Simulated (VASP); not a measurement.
The system is Cs5I2.

```
Cs I
1.0
     6.06742    0.00000    0.00000
    -3.03371    5.25454    0.00000
     0.00000    0.00000   11.43832
Cs I
5 2
Cartesian
  0.0000 3.5030 3.9941
  0.0000 3.5030 7.4442
  3.0337 1.7515 7.4442
  3.0337 1.7515 3.9941
  0.0000 0.0000 0.0000
  0.0000 3.5030 0.0000
  3.0337 1.7515 0.0000
```

The cell was generated, and may not be a known phase.

- Program: VASP 6.6.1
- Task: relaxation of cell and atoms
- Functional: PBE
- Potentials or basis: VASP PAW PBE potentials, release 64 (Cs_sv, I)
- Cutoff: 600 eV
- k mesh: 3 × 3 × 2
- Occupations: gaussian, width 0.1 eV
- Spin: no spin polarisation

At the start: pressure 4.5 GPa; volume 52.10 Å³/atom.

Where does the relaxation end?

Over 14 steps the energy falls by 567.9 meV/atom and the volume is 97.35 Å³/atom (+86.9 %); space group P6/mmm (No. 191, to 0.1 Å) before and after.

The path:
```
step  energy change (eV)  largest force (eV/Å)  pressure (GPa)  volume (Å³)
   1              0.0000                0.9891            4.50       364.67
   2             -2.2084                0.8848            1.43       445.87
   3             -2.8477                0.8661            0.83       503.66
   4             -3.4107                0.6791            0.08       629.55
   5             -3.4467                0.6448           -0.01       660.97
   6             -3.4590                0.6241           -0.05       682.88
   7             -3.5691                0.5213           -0.05       682.52
   8             -3.7987                0.2646            0.01       681.37
   9             -3.8827                0.2219            0.30       678.67
  10             -3.9081                0.0563            0.17       679.60
  11             -3.9541                0.1063           -0.15       714.75
  12             -3.9655                0.0627           -0.06       703.32
  13             -3.9713                0.0469           -0.04       695.82
  14             -3.9755                0.0179            0.01       681.43
```

Final structure:
```yaml
crystal:
  lattice:
    - [7.98165, 0.00000, 0.00000]
    - [-3.99082, 6.91231, 0.00000]
    - [0.00000, 0.00000, 12.35102]
  atoms:
    - { symbol: Cs, position: [0.33333, 0.66667, 0.29402] }
    - { symbol: Cs, position: [0.33333, 0.66667, 0.70598] }
    - { symbol: Cs, position: [0.66667, 0.33333, 0.70598] }
    - { symbol: Cs, position: [0.66667, 0.33333, 0.29402] }
    - { symbol: Cs, position: [0.00000, 0.00000, 0.00000] }
    - { symbol: I, position: [0.33333, 0.66667, 0.00000] }
    - { symbol: I, position: [0.66667, 0.33333, 0.00000] }
```

Caveat: the k points lie up to 0.30 Å⁻¹ apart in the final cell, too coarse for converged energies and pressures of a metal; the volume moved by over 15 % at a fixed basis, so the end points are rough.

Run time: the PBE cell relaxation behind this (7 atoms in its input) took 8.9 min on one MPI rank of AMD EPYC 9R45 (Zen 5). Launch command: `mpirun -np 1 vasp_std > vasp.out`. The host was shared with other jobs.
